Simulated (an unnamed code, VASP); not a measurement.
## One calculation of WS2, two programs

The input INCAR:

```
PREC = Accurate ; ENCUT = 520
EDIFF = 1E-6 ; ISMEAR = 0
SIGMA = 0.05 ; LREAL = False
LASPH = True ; NELM = 100
ALGO = Normal ; ISIF = 2
LWAVE = False ; LCHARG = False
GGA = PE ; IVDW = 12
NBANDS = 20
```

The input KPOINTS:

```
regular mesh
0
Gamma
  12 12 12
```

The input POSCAR:

```
WS2
1.0
    1.5470500000      0.8931897339      5.4597666667
   -1.5470500000      0.8931897339      5.4597666667
    0.0000000000     -1.7863794679      5.4597666667
W S
1 2
Direct
    0.9993440419      0.9993440419      0.9993440419
    0.7527816504      0.7527816504      0.7527816504
    0.5791743077      0.5791743077      0.5791743077
```

Input for the unnamed code:

```yaml
crystal:
  lattice:
    - [1.54705, 0.8931897339, 5.4597666667]
    - [-1.54705, 0.8931897339, 5.4597666667]
    - [0.0, -1.7863794679, 5.4597666667]
  atoms:
    - { symbol: W, position: [0.9993440419, 0.9993440419, 0.9993440419] }
    - { symbol: S, position: [0.7527816504, 0.7527816504, 0.7527816504] }
    - { symbol: S, position: [0.5791743077, 0.5791743077, 0.5791743077] }
basis:
  ecutwfc: 420
kpoints:
  mp_grid: { grid: [12, 12, 12] }
hamiltonian:
  xc: pbe
  pseudopotentials: { kind: paw, paw: { folder: soft_1 } }
  dispersion: d3bj
scf:
  occupations: { method: gaussian, width: 0.05 }
output:
  forces: true
  stress: true
  eigenvalues: true
  write_density: true
  write_potential: true
  elf: true
  volumetric_format: npy
```

Alike in both runs: task single point; functional PBE; dispersion D3(BJ); k mesh 12 × 12 × 12; occupations gaussian, width 0.05 eV; no spin polarisation.

|  | VASP | unnamed code |
| --- | --- | --- |
| version | VASP 6.6.1 | unnamed code |
| potentials or method | VASP PAW PBE potentials, release 64 (W_sv, S) | scalar-relativistic, plane waves, PAW |
| plane-wave cutoff (eV) | 520 | 420 |
| valence electrons in the cell | 26 | 26 |

|  | VASP | unnamed code | unnamed code less VASP |
| --- | --- | --- | --- |
| gap on the k mesh at the Fermi level (eV) | none | none | - |
| rms of the force components (eV/Å) | 1.936 | 1.941 | +0.0045 |

Atom by atom the forces differ by 0.005 eV/Å (rms over components). A gap of «none» marks a metal or a gap that the smearing closes.

Neither program's run includes spin-orbit coupling.

How long it took:

- unnamed code: 23 s of wall time on 1 thread of an Arm Neoverse V1, started by `dft run input.yaml --threads 1 --pin off --max-ram 2048MiB --backend cpu --events-out ev --progress --plain --runs-dir out`.

Each run was timed once on a shared host, so it is rough. A run may also have computed things that aren't shown. The unnamed code was a development build.
